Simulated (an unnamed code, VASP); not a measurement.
Two plane-wave programs on CdS

INCAR

```
SYSTEM = CdS
PREC = Accurate ; ENCUT = 520
EDIFF = 1E-7 ; ISMEAR = 0
SIGMA = 0.01 ; LREAL = .False.
LASPH = .True. ; NELM = 60
ALGO = Normal ; ISIF = 2
LWAVE = .False. ; LCHARG = .False.
GGA = RP ; IVDW = 12
NBANDS = 26
```

The input KPOINTS:

```
Automatic mesh
0
Gamma
  7 7 4
  0 0 0
```

Contents of POSCAR:

```
CdS
1.0
    4.1500000000      0.0000000000      0.0000000000
   -2.0750000000      3.5940054257      0.0000000000
    0.0000000000      0.0000000000      6.7370000000
Cd S
2 2
Direct
    0.6666666667      0.3333333333      0.5000000000
    0.3333333333      0.6666666667      0.0000000000
    0.6666666667      0.3333333333      0.8750000000
    0.3333333333      0.6666666667      0.3750000000
```

input.yaml

```yaml
crystal:
  lattice:
    - [4.15, 0.0, 0.0]
    - [-2.075, 3.5940054257, 0.0]
    - [0.0, 0.0, 6.737]
  atoms:
    - { symbol: Cd, position: [0.6666666667, 0.3333333333, 0.5] }
    - { symbol: Cd, position: [0.3333333333, 0.6666666667, 0.0] }
    - { symbol: S, position: [0.6666666667, 0.3333333333, 0.875] }
    - { symbol: S, position: [0.3333333333, 0.6666666667, 0.375] }
hamiltonian:
  xc: rpbe
  pseudopotentials: { kind: paw }
  dispersion: d3bj
kpoints:
  mp_grid: { grid: [7, 7, 4] }
  band_path:
    path:
      - [[0.0, 0.0, 0.0], [0.5, 0.0, 0.0], [0.3333333333, 0.3333333333, 0.0], [0.0, 0.0, 0.0], [0.0, 0.0, 0.5], [0.5, 0.0, 0.5], [0.3333333333, 0.3333333333, 0.5], [0.0, 0.0, 0.5]]
      - [[0.5, 0.0, 0.5], [0.5, 0.0, 0.0]]
      - [[0.3333333333, 0.3333333333, 0.0], [0.3333333333, 0.3333333333, 0.5]]
    npoints: 14
scf:
  occupations: { method: gaussian, width: 0.01 }
  n_extra_bands: 10
output:
  forces: true
  stress: true
  eigenvalues: true
  fatbands: false
```

Alike in both runs: functional RPBE; dispersion D3(BJ); k mesh 7 × 7 × 4; occupations gaussian, width 0.01 eV; no spin polarisation.

|  | VASP | unnamed code |
| --- | --- | --- |
| version | VASP 6.6.1 | unnamed code |
| potentials or method | VASP PAW PBE potentials, release 64 (Cd, S) | unnamed-code PAW |
| plane-wave cutoff (eV) | 520 | 420 |
| valence electrons in the cell | 36 | 52 |
| task | single point | band structure |

```tsv
	VASP	unnamed code	unnamed code less VASP
gap on the k mesh at the Fermi level (eV)	1.38	1.38	-0.002
least direct gap on the mesh (eV)	1.38	1.38	-0.002
pressure (GPa)	-4.0	-4.4	-0.33
traceless stress, the component that is largest in VASP (GPa)	0.28	0.26	-0.013
rms of the force components (eV/Å)	0.052	0.051	-0.0008
```

VASP's potentials were made for PBE, not for RPBE. Atom by atom the forces differ by 0.001 eV/Å (rms over components). VASP's potentials hold 36 valence electrons a cell and the unnamed code's 52, so a difference there can come from the potentials and not from the codes.

Time and hardware:

- unnamed code: 23 s of wall time on 2 threads of an Intel Xeon at 2.5 GHz (Skylake/Cascade Lake), started by `dft run input.yaml --threads 2 --pin off --max-ram 5632MiB --backend cpu --events-out ev --progress --plain --runs-dir out`.

Each time is that of a single run on a host shared with other jobs, which can slow it. A time includes anything else that the run computed. The unnamed code was a development build. These times show the scale of the cost.
